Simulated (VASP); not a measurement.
Input of a VASP 6.6.1 run:

INCAR

```
PREC = Accurate ; ENCUT = 520
EDIFF = 1E-6 ; ISMEAR = 0
SIGMA = 0.02 ; LREAL = Auto
LASPH = True ; NELM = 80
ALGO = Normal ; ISIF = 2
LWAVE = False ; LCHARG = False
GGA = PE ; NELECT = 162.0
NBANDS = 94
```

KPOINTS

```
Automatic mesh
0
Gamma
  2 2 2
  0.5 0.5 0.5
```

The input POSCAR:

```
Tl8HCl8
1.0
    0.0000000000      0.0000000000      7.7949666903
   -7.7949666903      0.0000000000      0.0000000000
    0.0000000000     -7.7949666903      0.0000000000
Tl Cl H
8 8 1
Direct
    0.0437750340      0.4999818092      0.0059468592
    0.5439019692      0.5000347702     -0.0144919518
    0.0441473192      0.5000239246      0.4968134972
    0.5443966272      0.4999944663      0.4771028835
   -0.2337931331      1.0000096980     -0.0084394490
    0.3192112101      1.0000155972     -0.0083458885
    0.0433042236      1.0000273049      0.6000288054
    0.5430901566      0.9999774846      0.4537387706
    0.2863209745      0.2705701208      0.2592197162
    0.8020801239      0.2704073463      0.2588829134
    0.3059407034      0.2762963794      0.7242509825
    0.7820359322      0.2764480033      0.7243489720
    0.2863353468      0.7294066244      0.2591640357
    0.8020765025      0.7296379810      0.2589073678
    0.3059853097      0.7238010136      0.7241857797
    0.7820604960      0.7235657467      0.7243638111
    0.0425179166      0.0000221472      0.9279141960
```

Potentials or basis: VASP PAW PBE potentials, release 64 (Tl_d, Cl, H).

Run with:

```sh
$ cat potpaw_PBE.64/Tl_d/POTCAR potpaw_PBE.64/Cl/POTCAR potpaw_PBE.64/H/POTCAR > POTCAR
$ mpirun -np 1 vasp_std > vasp.out
```

(1) What does it give for the largest force?

Results:

(1) 0.010 eV/Å.

Caveat: the cell carries a net charge on a neutralising background, which shifts energy and pressure; the cell differs from its parent crystal (with an interstitial atom, then relaxed in part).

Time and hardware: the PBE single point behind this (17 atoms in its input) took 6.2 min of wall time on one MPI rank of Intel Xeon Platinum 8259CL (Skylake/Cascade Lake). The host was shared, so the time is rough.
